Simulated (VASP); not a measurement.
# InP (I-4m2) in VASP: relaxation of the atoms with PBE

Aim: the relaxation of the atoms of InP with PBE.

All numbers are computed with VASP 6.6.1; they aren't measurements. Logs are shortened: lines on timing, memory, paths and dates and some standing lists are left out, and cuts for length are marked.

### 1 The cell of the first run

Symmetry: I-4m2, No. 119, tetragonal system. The conventional cell has a = 4.349 Å, b = 4.349 Å, c = 5.845 Å, α = 90.00°, β = 90.00°, γ = 90.00°. In (site symmetry -4m2) has 4 P at 2.62 Å within 3.5 Å. P (site symmetry -4m2) has 4 In at 2.62 Å within 3.5 Å.

### 2 Relaxation of the atoms, PBE (strained cell)

File INCAR:

```
PREC = Accurate ; ENCUT = 450
EDIFF = 1E-7 ; ISMEAR = 0
SIGMA = 0.02 ; LREAL = F
LASPH = T ; NELM = 120
ALGO = Normal ; ISIF = 2
LWAVE = F ; LCHARG = F
GGA = PE ; IBRION = 2
NSW = 60 ; EDIFFG = -0.002
GGA_COMPAT = F ; NELMIN = 4
```

File KPOINTS:

```
Automatic mesh
0
Gamma
  8 8 8
```

File POSCAR:

```
InP
1.0
    0.0000000000      3.0748985678      2.9223454606
    3.0748985678      0.0000000000      2.9223454606
    3.0748985678      3.0748985678      0.0000000000
In P
1 1
Direct
    0.0000000000      0.0000000000      0.0000000000
    0.2500000000      0.2500000000      0.2500000000
```

Potentials or basis: VASP PAW PBE potentials, release 64 (In_d, P).

The run is started by

```console
> cat potpaw_PBE.64/In_d/POTCAR potpaw_PBE.64/P/POTCAR > POTCAR
> mpirun -np 1 vasp_std > vasp.out
```

OUTCAR:

```text
PREC = Accurate
   ENCUT = 450
   EDIFF = 1E-7
   ISMEAR = 0
   LREAL = F
   LASPH = T
   NELM = 120
   ISIF = 2
   GGA = PE
   IBRION = 2
   NSW = 60
   EDIFFG = -0.002
   NELMIN = 4

 ion  position               nearest neighbor table
   1  0.000  0.000  0.000-   2 2.62   2 2.62   2 2.62   2 2.62
   2  0.250  0.250  0.250-   1 2.62   1 2.62   1 2.62   1 2.62

  LATTYP: Found a body centered tetragonal cell.
 ALAT       =     4.3485632575
 C/A-ratio  =     1.3440510291

  Lattice vectors:

 A1 = (   0.0000000000,  -3.0748985678,  -2.9223454606)
 A2 = (   0.0000000000,   3.0748985678,  -2.9223454606)
 A3 = (   3.0748985678,   0.0000000000,   2.9223454606)

Analysis of symmetry for initial positions (statically):
=====================================================================
 Subroutine PRICEL returns:
 Original cell was already a primitive cell.

 Routine SETGRP: Setting up the symmetry group for a
 body centered tetragonal supercell.

 Subroutine GETGRP returns: Found  8 space group operations
 (whereof  8 operations were pure point group operations)
 out of a pool of 16 trial point group operations.

The static configuration has the point symmetry D_2d.

Analysis of symmetry for dynamics (positions and initial velocities):
=====================================================================
 Subroutine PRICEL returns:
 Original cell was already a primitive cell.

 Routine SETGRP: Setting up the symmetry group for a
 body centered tetragonal supercell.

 Subroutine GETGRP returns: Found  8 space group operations
 (whereof  8 operations were pure point group operations)
 out of a pool of 16 trial point group operations.

The dynamic configuration has the point symmetry D_2d.

 Subroutine INISYM returns: Found  8 space group operations
 (whereof  8 operations are pure point group operations),
 and found     1 'primitive' translations

----------------------------------------------------------------------------------------

                                     Primitive cell

  volume of cell :      55.2616

  direct lattice vectors                    reciprocal lattice vectors
     0.000000000  3.074898568  2.922345461    -0.162606990  0.162606990  0.171095446
     3.074898568  0.000000000  2.922345461     0.162606990 -0.162606990  0.171095446
     3.074898568  3.074898568  0.000000000     0.162606990  0.162606990 -0.171095446

  length of vectors
     4.242063672  4.242063672  4.348563258     0.286628188  0.286628188  0.286628188

  position of ions in fractional coordinates (direct lattice)
     0.000000000  0.000000000  0.000000000
     0.250000000  0.250000000  0.250000000

  ion indices of the primitive-cell ions
   primitive index   ion index
                 1           1
                 2           2

----------------------------------------------------------------------------------------

 KPOINTS: Automatic mesh

Automatic generation of k-mesh.
 Grid dimensions read from file:
 generate k-points for:    8    8    8

 Generating k-lattice:

  Cartesian coordinates                     Fractional coordinates (reciprocal lattice)
    -0.020325874  0.020325874  0.021386931     0.125000000 -0.000000000  0.000000000
     0.020325874 -0.020325874  0.021386931    -0.000000000  0.125000000  0.000000000
     0.020325874  0.020325874 -0.021386931     0.000000000  0.000000000  0.125000000

  Length of vectors
     0.035828523  0.035828523  0.035828523

  Shift w.r.t. Gamma in fractional coordinates (k-lattice)
     0.000000000  0.000000000  0.000000000

 Subroutine IBZKPT returns following result:
 ===========================================

 Found     59 irreducible k-points:

 Following reciprocal coordinates:
            Coordinates               Weight
  0.000000  0.000000  0.000000      1.000000
  0.125000  0.000000  0.000000      8.000000
  0.250000  0.000000  0.000000      8.000000
  0.375000 -0.000000  0.000000      8.000000
  0.500000  0.000000  0.000000      4.000000
  0.125000  0.125000  0.000000      2.000000
[... 16 lines left out ...]
  0.250000  0.000000  0.125000     16.000000
  0.375000  0.000000  0.125000     16.000000
 [... further k-points ...]
   k-points           NKPTS =     59   k-points in BZ     NKDIM =     59   number of bands    NBANDS=     13
   number of dos      NEDOS =    301   number of ions     NIONS =      2
   total plane-waves  NPLWV =  27000
   dimension x,y,z NGX =    30 NGY =   30 NGZ =   30
   dimension x,y,z NGXF=    60 NGYF=   60 NGZF=   60
   ions per type =               1   1
   NGX,Y,Z   is equivalent  to a cutoff of  11.76, 11.76, 11.47 a.u.
   NGXF,Y,Z  is equivalent  to a cutoff of  23.51, 23.51, 22.94 a.u.
 SYSTEM =  unknown system
   PREC   = accura    normal or accurate (medium, high low for compatibility)
   ISTART =      0    job   : 0-new  1-cont  2-samecut
   ICHARG =      2    charge: 1-file 2-atom 10-const
   ISPIN  =      1    spin polarized calculation?
   LNONCOLLINEAR =      F non collinear calculations
   LSORBIT =      F    spin-orbit coupling
   LASPH  =      T    aspherical Exc in radial PAW
   ENCUT  =  450.0 eV  33.07 Ry    5.75 a.u.   7.34  7.34  7.52*2*pi/ulx,y,z
   NELM   =    120;   NELMIN=  4; NELMDL= -5     # of ELM steps
   EDIFF  = 0.1E-06   stopping-criterion for ELM
   LREAL  =      F    real-space projection
   EDIFFG = -.2E-02   stopping-criterion for IOM
   NSW    =     60    number of steps for IOM
   IBRION =      2    ionic relax: 0-MD 1-quasi-New 2-CG
   NFREE  =      1    steps in history (QN), initial steepest desc. (CG)
   ISIF   =      2    stress and relaxation
   ISYM   =      2    0-nonsym 1-usesym 2-fastsym
   POTIM  = 0.5000    time-step for ionic-motion
   TEBEG  =    0.0;   TEEND  =   0.0 temperature during run
   PSTRESS=    0.0 pullay stress
   NELECT =      18.0000    total number of electrons
   NUPDOWN=      -1.0000    fix difference up-down
   EMIN   =  10.00;   EMAX   =-10.00  energy-range for DOS
   EFERMI =   0.00;   METHOD = LEGACY
   ISMEAR =     0;   SIGMA  =   0.02  broadening in eV -4-tet -1-fermi 0-gaus
   EFERMI_NEDOS =   21; number of points for ismear=-14 and -15
   IALGO  =     38    algorithm
   IMIX   =      4    mixing-type and parameters
     AMIX     =   0.40;   BMIX     =  1.00
     AMIX_MAG =   1.60;   BMIX_MAG =  1.00
  volume/ion in A,a.u.               =      27.63       186.46
  Fermi-wavevector in a.u.,A,eV,Ry     =   1.126396  2.128581 17.262651  1.268769
  Thomas-Fermi vector in A             =   2.263078
   LORBIT       =      0    0 simple, 1 ext, 2 COOP (PROOUT), +10 PAW based schemes
   GGA     = PE    functional components
   LHFCALC =     F    Hartree Fock is set to
   AEXX    =    0.0000 exact exchange contribution
   IVDW    =     0    specifies the selected vdW correction
   LEPSILON=     F    determine dielectric tensor
   LRPA    =     F    only Hartree local field effects (RPA)
 conjugate gradient relaxation of ions
 non-spin polarized calculation
 Gauss-broadening in eV      SIGMA  =   0.02
  energy-cutoff  :      450.00
  volume of cell :       55.26
 maximum number of plane-waves:      1219
 NGX is ok and might be reduce to    30

 number of electron      18.0000000 magnetization

 Free energy of the ion-electron system (eV)
  ---------------------------------------------------
  ext. energy  EPLUGINS =         0.00000000
  ---------------------------------------------------
  free energy    TOTEN  =        -8.37688553 eV

  energy without entropy =       -8.37687826  energy(sigma->0) =       -8.37688189

 E-fermi :   4.3837     XC(G=0):  -8.8774

 val. band max:        4.3568382596   @ k =   0.0000   0.0000   0.0000
 cond. band min:       4.4105238602   @ k =   0.0000   0.0000   0.0000
 fundamental gap:      0.0536856006
 Fermi energy:         4.3836810601

 k-point     1 :       0.0000    0.0000    0.0000
  band No.  band energies     occupation
      1      -9.8213      2.00000
      2      -9.8213      2.00000
      3      -9.8012      2.00000
      4      -9.7109      2.00000
      5      -9.6999      2.00000
      6      -6.6922      2.00000
      7       4.1521      2.00000
      8       4.1521      2.00000
      9       4.3568      1.94231
     10       4.4105      0.05769
     11       8.2550      0.00000
     12       8.3428      0.00000
     13       8.3428      0.00000

 k-point     2 :       0.1250    0.0000    0.0000
  band No.  band energies     occupation
      1      -9.8295      2.00000
      2      -9.8157      2.00000
      3      -9.8002      2.00000
      4      -9.7113      2.00000
      5      -9.6991      2.00000
      6      -6.5392      2.00000
      7       2.6424      2.00000
      8       3.9807      2.00000
      9       4.1461      2.00000
     10       5.5067      0.00000
     11       8.3158      0.00000
     12       8.5725      0.00000
     13       8.6113      0.00000

 k-point     3 :       0.2500    0.0000    0.0000
  band No.  band energies     occupation
      1      -9.8563      2.00000
      2      -9.8040      2.00000
      3      -9.7914      2.00000
      4      -9.7108      2.00000
      5      -9.6955      2.00000
      6      -6.1143      2.00000
      7       0.9416      2.00000
      8       3.6324      2.00000
      9       3.8535      2.00000
     10       5.7314      0.00000
     11       8.8923      0.00000
     12       8.9017      0.00000
     13       9.3796      0.00000

 k-point     4 :       0.3750   -0.0000    0.0000
  band No.  band energies     occupation
      1      -9.8838      2.00000
      2      -9.7952      2.00000
      3      -9.7836      2.00000
      4      -9.7075      2.00000
      5      -9.6889      2.00000
      6      -5.5596      2.00000
      7      -0.4505      2.00000
      8       3.3437      2.00000
      9       3.6131      2.00000
     10       5.5536      0.00000
     11       8.9092      0.00000
     12       9.1770      0.00000
     13      10.5950      0.00000

 k-point     5 :       0.5000    0.0000    0.0000
  band No.  band energies     occupation
      1      -9.8950      2.00000
      2      -9.7924      2.00000
      3      -9.7811      2.00000
      4      -9.7051      2.00000
      5      -9.6852      2.00000
      6      -5.2575      2.00000
      7      -1.0427      2.00000
      8       3.2362      2.00000
      9       3.5240      2.00000
     10       5.4649      0.00000
     11       8.8587      0.00000
     12       9.1948      0.00000
     13      11.1111      0.00000
[... 257 lines left out ...]
 k-point    22 :       0.1250    0.0000    0.1250
  band No.  band energies     occupation
      1      -9.8425      2.00000
      2      -9.8097      2.00000
      3      -9.7923      2.00000
      4      -9.7108      2.00000
      5      -9.7001      2.00000
      6      -6.4942      2.00000
      7       2.5343      2.00000
      8       3.7468      2.00000
      9       3.9132      2.00000
     10       5.9692      0.00000
     11       7.7692      0.00000
     12       8.7918      0.00000
     13       9.0924      0.00000

 k-point    23 :       0.2500    0.0000    0.1250
  band No.  band energies     occupation
      1      -9.8642      2.00000
      2      -9.7981      2.00000
      3      -9.7840      2.00000
      4      -9.7118      2.00000
      5      -9.6978      2.00000
      6      -6.1636      2.00000
      7       1.2947      2.00000
      8       3.3644      2.00000
      9       3.5320      2.00000
     10       6.4846      0.00000
     11       7.8272      0.00000
     12       9.2703      0.00000
     13       9.6535      0.00000

 k-point    24 :       0.3750    0.0000    0.1250
  band No.  band energies     occupation
      1      -9.8861      2.00000
      2      -9.7902      2.00000
      3      -9.7773      2.00000
      4      -9.7097      2.00000
      5      -9.6934      2.00000
      6      -5.6402      2.00000
      7      -0.0655      2.00000
      8       2.8979      2.00000
      9       3.2753      2.00000
     10       6.4212      0.00000
     11       8.4406      0.00000
     12       9.6288      0.00000
     13       9.9873      0.00000

 [... further k-points ...]

------------------------ aborting loop because EDIFF is reached ----------------------------------------

  FORCE on cell =-STRESS in cart. coord.  units (eV):
  Direction    XX          YY          ZZ          XY          YZ          ZX
  --------------------------------------------------------------------------------------
  -------------------------------------------------------------------------------------
  Total       -1.0465653     -1.0465653     -0.3761144      0.0000000      0.0000000     -0.0000000
  in kB      -30.3426674    -30.3426674    -10.9045413      0.0000000      0.0000000     -0.0000000
  external PRESSURE =     -23.8632920 kB  Pullay stress =       0.0000000 kB

 VOLUME and BASIS-vectors are now :
 -----------------------------------------------------------------------------
  energy-cutoff  :      450.00
  volume of cell :       55.26
      direct lattice vectors                 reciprocal lattice vectors
     0.000000000  3.074898568  2.922345461    -0.162606990  0.162606990  0.171095446
     3.074898568  0.000000000  2.922345461     0.162606990 -0.162606990  0.171095446
     3.074898568  3.074898568  0.000000000     0.162606990  0.162606990 -0.171095446

 POSITION                                       TOTAL-FORCE (eV/Angst)
 -----------------------------------------------------------------------------------
      0.00000      0.00000      0.00000        -0.000000     -0.000000      0.000000
      1.53745      1.53745      1.46117         0.000000      0.000000      0.000000
 -----------------------------------------------------------------------------------
    total drift:                               -0.000000     -0.000000      0.000000

  FREE ENERGIE OF THE ION-ELECTRON SYSTEM (eV)
  ---------------------------------------------------
  free  energy   TOTEN  =        -8.3768855325 eV

  energy  without entropy=       -8.3768782563  energy(sigma->0) =       -8.37688189

 reached required accuracy - stopping structural energy minimisation
```

It took 28 s on 1 thread of Oxide Virtual Turin-like, shared host; peak memory 0.15 GiB.

What came out:

- Free energy: -8.3769 eV
- Pressure after relaxing: -2.4 GPa
- Band gap on the k mesh: 0.05 eV

Final structure:
```cif
data_structure
_symmetry_space_group_name_H-M 'P 1'
_symmetry_Int_Tables_number 1
_cell_length_a 4.2421
_cell_length_b 4.2421
_cell_length_c 4.3486
_cell_angle_alpha 59.166
_cell_angle_beta 59.166
_cell_angle_gamma 61.668
_cell_volume 55.26
loop_
_atom_site_label
_atom_site_type_symbol
_atom_site_fract_x
_atom_site_fract_y
_atom_site_fract_z
_atom_site_occupancy
In1 In 0.00000 0.00000 0.00000 1
P1 P 0.25000 0.25000 0.25000 1
```

Levels at points of the mesh, in eV from the valence-band top:
```
           k point  band 5  band 6  band 7  band 8  band 9  band 10  band 11  band 12  band 13
(0.00, 0.00, 0.00)  -14.06  -11.05   -0.20   -0.20    0.00     0.05     3.90     3.99     3.99
(0.50, 0.00, 0.00)  -14.04   -9.61   -5.40   -1.12   -0.83     1.11     4.50     4.84     6.75
(0.50, 0.50, 0.00)  -14.03   -8.97   -5.31   -2.32   -2.32     1.63     1.83     8.80     8.81
(0.50, 0.00, 0.50)  -14.04   -9.11   -5.59   -2.07   -2.05     1.86     2.26     8.35     8.61
```

Caveat: the cell differs from its parent crystal (strained cell); semilocal functionals underestimate gaps, and a narrow one can read as zero; spin-orbit coupling is left out, which moves the levels of the heavy elements.
